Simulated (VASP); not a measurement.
# SiO2 (P1) in VASP: notebook, part 2 of 2

VASP 6.6.1.

## 3. Single point, PBE

Contents of INCAR:

```
SYSTEM = SiO2
PREC = Accurate ; ENCUT = 600
EDIFF = 1E-6 ; ISMEAR = 0
SIGMA = 0.05 ; LREAL = .False.
LASPH = .True. ; NELM = 120
ALGO = Normal ; ISIF = 2
LWAVE = .False. ; LCHARG = .False.
GGA = PE ; NBANDS = 34
GGA_COMPAT = .False.
```

Contents of KPOINTS:

```
regular mesh
0
Gamma
  6 6 4
  0 0 0
```

Contents of POSCAR:

```
SiO2
1.0
    4.3460005733     -2.5090481314      0.0000954072
    4.3460005733      2.5090481314      0.0000954072
    0.0001211699      0.0000000000      5.5073457183
Si O
3 6
Direct
    0.4761249675      0.0001220523      0.1666680727
    0.5236816297      0.4763183703      0.5000000000
    0.9998779477      0.5238750325      0.8333319273
    0.1831739041      0.6221675312      0.7421274918
    0.7687729560      0.4509815411      0.6638307429
    0.5125259844      0.1947345695      0.4087884897
    0.0849933324      0.2929358073      0.0755202735
    0.3413399943      0.7803336214      0.3304917408
    0.6705717182      0.8785141931      0.9970989591
```

Potentials or basis: VASP PAW PBE potentials, release 64 (Si, O).

The run is started by

```bash
> cat potpaw_PBE.64/Si/POTCAR potpaw_PBE.64/O/POTCAR > POTCAR
> mpirun -np 1 vasp_std > vasp.out
```

OUTCAR:

```text
SYSTEM = SiO2
   PREC = Accurate
   ENCUT = 600
   EDIFF = 1E-6
   ISMEAR = 0
   LREAL = .False.
   LASPH = .True.
   NELM = 120
   ISIF = 2
   GGA = PE

 ion  position               nearest neighbor table
   1  0.476  0.000  0.167-   9 1.27   6 1.72   8 1.80   7 1.84   3 3.12   3 3.12   2 3.12   2 3.12

   2  0.524  0.476  0.500-   5 1.48   6 1.53   8 1.62   4 2.00   1 3.12   3 3.12   1 3.12   3 3.12

   3  1.000  0.524  0.833-   4 1.34   5 1.67   7 1.68   9 1.94   1 3.12   1 3.12   2 3.12   2 3.12

   4  0.183  0.622  0.742-   3 1.34   2 2.00
   5  0.769  0.451  0.664-   2 1.48   3 1.67
   6  0.513  0.195  0.409-   2 1.53   1 1.72
   7  0.085  0.293  0.076-   3 1.68   1 1.84
   8  0.341  0.780  0.330-   2 1.62   1 1.80
   9  0.671  0.879  0.997-   1 1.27   3 1.94

 -----------------------------------------------------------------------------
|                                                                             |
|           W    W    AA    RRRRR   N    N  II  N    N   GGGG   !!!           |
|           W    W   A  A   R    R  NN   N  II  NN   N  G    G  !!!           |
|           W    W  A    A  R    R  N N  N  II  N N  N  G       !!!           |
|           W WW W  AAAAAA  RRRRR   N  N N  II  N  N N  G  GGG   !            |
|           WW  WW  A    A  R   R   N   NN  II  N   NN  G    G                |
|           W    W  A    A  R    R  N    N  II  N    N   GGGG   !!!           |
|                                                                             |
|     The distance between some ions is very small. Please check the          |
|     nearest-neighbor list in the OUTCAR file.                               |
|     I HOPE YOU KNOW WHAT YOU ARE DOING!                                     |
|                                                                             |
 -----------------------------------------------------------------------------

  LATTYP: Found a base centered monoclinic cell.
 ALAT       =     8.6920011487
 B/A-ratio  =     0.5773234698
 C/A-ratio  =     0.6336107906
 COS(beta)  =    -0.0000439544

  Lattice vectors:

 A1 = (  -4.3460005733,   2.5090481314,  -0.0000954072)
 A2 = (  -4.3460005733,  -2.5090481314,  -0.0000954072)
 A3 = (   0.0001211699,   0.0000000000,   5.5073457183)

Analysis of symmetry for initial positions (statically):
=====================================================================
 Subroutine PRICEL returns:
 Original cell was already a primitive cell.

 Routine SETGRP: Setting up the symmetry group for a
 base centered monoclinic supercell.

 Subroutine GETGRP returns: Found  1 space group operations
 (whereof  1 operations were pure point group operations)
 out of a pool of  4 trial point group operations.

The static configuration has the point symmetry C_1 .

Analysis of symmetry for dynamics (positions and initial velocities):
=====================================================================
 Subroutine PRICEL returns:
 Original cell was already a primitive cell.

 Routine SETGRP: Setting up the symmetry group for a
 base centered monoclinic supercell.

 Subroutine GETGRP returns: Found  1 space group operations
 (whereof  1 operations were pure point group operations)
 out of a pool of  4 trial point group operations.

The dynamic configuration has the point symmetry C_1 .

 Subroutine INISYM returns: Found  1 space group operations
[... 94 lines left out ...]
   number of dos      NEDOS =    301   number of ions     NIONS =      9
   total plane-waves  NPLWV =  76800
   dimension x,y,z NGX =    40 NGY =   40 NGZ =   48
   dimension x,y,z NGXF=    80 NGYF=   80 NGZF=   96
   ions per type =               3   6
   NGX,Y,Z   is equivalent  to a cutoff of  13.25, 13.25, 14.49 a.u.
   NGXF,Y,Z  is equivalent  to a cutoff of  26.50, 26.50, 28.98 a.u.
 SYSTEM =  SiO2
   PREC   = accura    normal or accurate (medium, high low for compatibility)
   ISTART =      0    job   : 0-new  1-cont  2-samecut
   ICHARG =      2    charge: 1-file 2-atom 10-const
   ISPIN  =      1    spin polarized calculation?
   LNONCOLLINEAR =      F non collinear calculations
   LSORBIT =      F    spin-orbit coupling
   LASPH  =      T    aspherical Exc in radial PAW
   ENCUT  =  600.0 eV  44.10 Ry    6.64 a.u.  10.02 10.02 11.00*2*pi/ulx,y,z
   NELM   =    120;   NELMIN=  2; NELMDL= -5     # of ELM steps
   EDIFF  = 0.1E-05   stopping-criterion for ELM
   LREAL  =      F    real-space projection
   EDIFFG = 0.1E-04   stopping-criterion for IOM
   NSW    =      0    number of steps for IOM
   IBRION =     -1    ionic relax: 0-MD 1-quasi-New 2-CG
   NFREE  =      0    steps in history (QN), initial steepest desc. (CG)
   ISIF   =      2    stress and relaxation
   ISYM   =      2    0-nonsym 1-usesym 2-fastsym
   POTIM  = 0.5000    time-step for ionic-motion
   TEBEG  =    0.0;   TEEND  =   0.0 temperature during run
   PSTRESS=    0.0 pullay stress
   NELECT =      48.0000    total number of electrons
   NUPDOWN=      -1.0000    fix difference up-down
   EMIN   =  10.00;   EMAX   =-10.00  energy-range for DOS
   EFERMI =   0.00;   METHOD = LEGACY
   ISMEAR =     0;   SIGMA  =   0.05  broadening in eV -4-tet -1-fermi 0-gaus
   EFERMI_NEDOS =   21; number of points for ismear=-14 and -15
   IALGO  =     38    algorithm
   IMIX   =      4    mixing-type and parameters
     AMIX     =   0.40;   BMIX     =  1.00
     AMIX_MAG =   1.60;   BMIX_MAG =  1.00
  volume/ion in A,a.u.               =      13.35        90.06
  Fermi-wavevector in a.u.,A,eV,Ry     =   1.205864  2.278752 19.784329  1.454107
  Thomas-Fermi vector in A             =   2.341548
   LORBIT       =      0    0 simple, 1 ext, 2 COOP (PROOUT), +10 PAW based schemes
   GGA     = PE    functional components
   LHFCALC =     F    Hartree Fock is set to
   AEXX    =    0.0000 exact exchange contribution
   IVDW    =     0    specifies the selected vdW correction
   LEPSILON=     F    determine dielectric tensor
   LRPA    =     F    only Hartree local field effects (RPA)
 non-spin polarized calculation
 Gauss-broadening in eV      SIGMA  =   0.05
  energy-cutoff  :      600.00
  volume of cell :      120.11
 maximum number of plane-waves:      4044
   NGX = 21   NGY = 21   NGZ = 21

 number of electron      47.9999993 magnetization

 Free energy of the ion-electron system (eV)
  ---------------------------------------------------
  ext. energy  EPLUGINS =         0.00000000
  ---------------------------------------------------
  free energy    TOTEN  =       -62.62914249 eV

  energy without entropy =      -62.62914249  energy(sigma->0) =      -62.62914249

 E-fermi :   1.0978     XC(G=0):  -8.9017

 val. band max:        0.8446908900   @ k =   0.1667   0.0000   0.2500
 cond. band min:       5.7461929839   @ k =   0.0000   0.0000   0.0000
 fundamental gap:      4.9015020939
 Fermi energy:         1.0978049905

 k-point     1 :       0.0000    0.0000    0.0000
  band No.  band energies     occupation
      1     -18.9568      2.00000
      2     -18.1014      2.00000
      3     -17.4148      2.00000
      4     -17.2598      2.00000
      5     -16.0377      2.00000
      6     -15.6191      2.00000
[... 877 lines left out ...]
     33      12.0157      0.00000
     34      12.4719      0.00000

 [... further k-points ...]

------------------------ aborting loop because EDIFF is reached ----------------------------------------

  FORCE on cell =-STRESS in cart. coord.  units (eV):
  Direction    XX          YY          ZZ          XY          YZ          ZX
  --------------------------------------------------------------------------------------
  -------------------------------------------------------------------------------------
  Total       23.9467424      9.6762656     20.9526473     -9.2243182     15.4715703     -9.2126879
  in kB      319.4375146    129.0765229    279.4977902   -123.0477715    206.3829761   -122.8926283
  external PRESSURE =     242.6706092 kB  Pullay stress =       0.0000000 kB

 VOLUME and BASIS-vectors are now :
 -----------------------------------------------------------------------------
  energy-cutoff  :      600.00
  volume of cell :      120.11
      direct lattice vectors                 reciprocal lattice vectors
     4.346000573 -2.509048131  0.000095407     0.115048305 -0.199278760 -0.000002531
     4.346000573  2.509048131  0.000095407     0.115048305  0.199278760 -0.000002531
     0.000121170  0.000000000  5.507345718    -0.000003986  0.000000000  0.181575672

 POSITION                                       TOTAL-FORCE (eV/Angst)
 -----------------------------------------------------------------------------------
      2.06979     -1.19431      0.91794       -10.029412     22.135449     23.382449
      4.34606     -0.11884      2.75377        -2.015563      6.677297     -0.988149
      6.62233     -1.19431      4.58959       -17.384386      4.777061      9.657919
      3.50010      1.10146      4.08723        16.845166     -4.703270     -8.538134
      5.30113     -0.79735      3.65606         4.340831     -3.276274      3.162935
      3.07380     -0.79735      2.25141        -2.683287     -2.553022     -2.111692
      1.64249      0.52174      0.41595         1.331884     -1.861014     -0.939657
      4.87483      1.10146      1.82024         2.250208     -0.832476     -1.335189
      6.73245      0.52174      5.49152         7.344558    -20.363752    -22.290482
 -----------------------------------------------------------------------------------
    total drift:                                0.000761     -0.000865     -0.000573

  FREE ENERGIE OF THE ION-ELECTRON SYSTEM (eV)
  ---------------------------------------------------
  free  energy   TOTEN  =       -62.6291424892 eV

  energy  without entropy=      -62.6291424892  energy(sigma->0) =      -62.62914249
```

It took 9.1 min on 1 thread of Oxide Virtual Turin-like, shared host; peak memory 0.39 GiB.

What came out:

| Property | Result |
| --- | --- |
| Free energy | -62.6291 eV |
| Pressure | 24.3 GPa |
| Largest force | 33.724 eV/Å |
| Band gap on the k mesh | 4.90 eV (least direct gap 5.10 eV) |

Forces on the atoms (eV/Å):
```
Si  -10.029  22.135  23.382
Si   -2.016   6.677  -0.988
Si  -17.384   4.777   9.658
O    16.845  -4.703  -8.538
O     4.341  -3.276   3.163
O    -2.683  -2.553  -2.112
O     1.332  -1.861  -0.940
O     2.250  -0.832  -1.335
O     7.345 -20.364 -22.290
```

Caveat: the cell differs from its parent crystal (all O atoms moved +0.375 Å, as atom 4 towards its neighbour atom 9 (O) at 2.633 Å); the stress differs along the axes, from 13 to 32 GPa; forces of over 1 eV/Å act on the atoms, so gaps and moduli don't describe the material at rest.

## 4. Single point, PBE

Contents of INCAR:

```
SYSTEM = SiO2
ALGO = Normal ; EDIFF = 1E-6
ENCUT = 600 ; GGA = PE
GGA_COMPAT = .FALSE. ; ISIF = 2
ISMEAR = 0 ; LASPH = .TRUE.
LCHARG = .FALSE. ; LREAL = .FALSE.
LWAVE = .FALSE. ; NBANDS = 34
NELM = 120 ; PREC = Accurate
SIGMA = 0.05
```

Contents of KPOINTS:

```
k-points
0
G
  6 6 4
  0 0 0
```

Contents of POSCAR:

```
SiO2
1.0
    4.3460005733     -2.5090481314      0.0000954072
    4.3460005733      2.5090481314      0.0000954072
    0.0001211699      0.0000000000      5.5073457183
Si O
3 6
Direct
    0.4761249675      0.0001220523      0.1666680727
    0.5236816297      0.4763183703      0.5000000000
    0.9998779477      0.5238750325      0.8333319273
    0.3048371168      0.5613251094      0.6816114646
    0.8904361687      0.3901391193      0.6033147157
    0.6341891971      0.1338921477      0.3482724625
    0.2066565451      0.2320933855      0.0150042463
    0.4630032070      0.7194911996      0.2699757136
    0.7922349309      0.8176717713      0.9365829319
```

The run is started by

```bash
> cat potpaw_PBE.64/Si/POTCAR potpaw_PBE.64/O/POTCAR > POTCAR
> mpirun -np 1 vasp_std > vasp.out
```

It took 9.3 min on 1 thread of Oxide Virtual Turin-like, shared host; peak memory 0.4 GiB.

The run converged. Its results:

```yaml
Free_energy: -67.7721 eV
Pressure: 10.5 GPa
Largest_force: 16.023 eV/Å
Band_gap_on_the_k_mesh: 5.36 eV (least direct gap 5.59 eV)
```

Forces in eV/Å, atoms in the order of the input:
```
Si    3.470  -4.054  -0.499
Si    6.708 -10.221 -10.357
Si   -0.948  -8.929  -5.710
O    -7.170   8.030  10.224
O    -0.952   1.529   0.271
O     0.635   1.672   1.056
O    -0.540   3.373  -1.709
O    -2.420  -0.626   1.452
O     1.216   9.225   5.273
```

Stress tensor (GPa, compression positive):
```
 0.85  1.65 -5.21
 1.65 19.15  9.05
-5.21  9.05 11.61
```

Levels at points of the mesh, in eV from the valence-band top:
```
           k point  band 22  band 23  band 24  band 25  band 26  band 27
(0.00, 0.00, 0.00)    -0.60    -0.36    -0.23     5.36     8.73     8.81
(0.50, 0.00, 0.00)    -0.76    -0.29    -0.02     7.49     8.18     8.82
(0.00, 0.50, 0.00)    -0.77    -0.26    -0.07     7.38     8.27     8.84
(0.50, 0.50, 0.00)    -0.55    -0.51    -0.02     7.49     8.29     8.91
(0.00, 0.00, 0.50)    -0.35    -0.20    -0.05     7.11     7.32     8.48
(0.50, 0.00, 0.50)    -0.63    -0.50    -0.19     7.92     8.43     8.66
(0.00, 0.50, 0.50)    -0.77    -0.48    -0.11     7.99     8.31     8.73
(0.50, 0.50, 0.50)    -0.77    -0.67    -0.26     7.99     8.60     8.72
```

Caveat: the cell differs from its parent crystal (all O atoms moved -0.250 Å, as atom 4 towards its neighbour atom 9 (O) at 2.633 Å); the stress differs along the axes, from 1 to 19 GPa; forces of over 1 eV/Å act on the atoms, so gaps and moduli don't describe the material at rest.

## 5. The runs side by side

| cell | gap on the mesh (eV) | pressure (GPa) | largest force (eV/Å) |
| --- | --- | --- | --- |
| as given, atomic positions A | 4.28 | 44.1 | 63.20 |
| as given, atomic positions B | 4.90 | 24.3 | 33.72 |
| as given, atomic positions C | 5.36 | 10.5 | 16.02 |

Alike in all rows: task single point; level PBE; potentials or basis VASP PAW PBE potentials, release 64 (Si, O); no spin polarisation; k mesh 6 × 6 × 4; cutoff (eV) 600; smearing gaussian 0.05 eV.

Caveats: forces of over 1 eV/Å act on the atoms, so gaps and moduli don't describe the material at rest; atoms lie so close that the PAW spheres overlap strongly, which falsifies energies and pressures (at least some runs); the stress differs along the axes, from 18 to 61 GPa (at least some runs); the stress differs along the axes, from 13 to 32 GPa (at least some runs); the stress differs along the axes, from 1 to 19 GPa (at least some runs).

Total energies depend on the potentials used, so only differences within one code and one set of settings carry meaning.
